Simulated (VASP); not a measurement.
Ca, 1 atom in the cell. Symmetry: I4/mmm, No. 139, tetragonal system. The conventional cell has a = 4.410 Å, b = 4.410 Å, c = 4.392 Å, α = 90.00°, β = 90.00°, γ = 90.00°. Within 5.0 Å of Ca (site symmetry 4/mmm) lie 14 Ca at 3.81 to 4.41 Å. This isn't the form of Ca at room conditions, which is fcc.

- Program: VASP 6.6.1
- Task: relaxation of cell and atoms
- Functional: r2SCAN
- Potentials or basis: VASP PAW PBE potentials, release 64 (Ca_sv)
- Cutoff: 600 eV
- k mesh: 9 × 9 × 9
- Occupations: fermi-dirac, width 0.05 eV
- Spin: no spin polarisation
- Target pressure: 20 GPa
- Dipole correction: no
- Further INCAR settings: ALGO = Normal; EDIFF = 1e-06; IBRION = 2; EDIFFG = -0.01; NSW = 60; ISIF = 3

Potentials or basis: VASP PAW PBE potentials, release 64 (Ca_sv).

Run with:

```sh
$ cat potpaw_PBE.64/Ca_sv/POTCAR > POTCAR
$ cp INCAR.step1 INCAR
$ mpirun -np 1 vasp_std > vasp.out
$ cp INCAR.step2 INCAR
$ mpirun -np 1 vasp_std > vasp.out
```

Hardware: 1 thread of Intel(R) Xeon(R) 6975P-C (Granite Rapids), on a shared host.

Question: How long does it take, and how much memory?

Answer: Wall time 4.2 min on 1 thread of Intel(R) Xeon(R) 6975P-C (Granite Rapids) (shared host), peak memory 0.21 GiB. Counts: k points 75, ion steps 5.
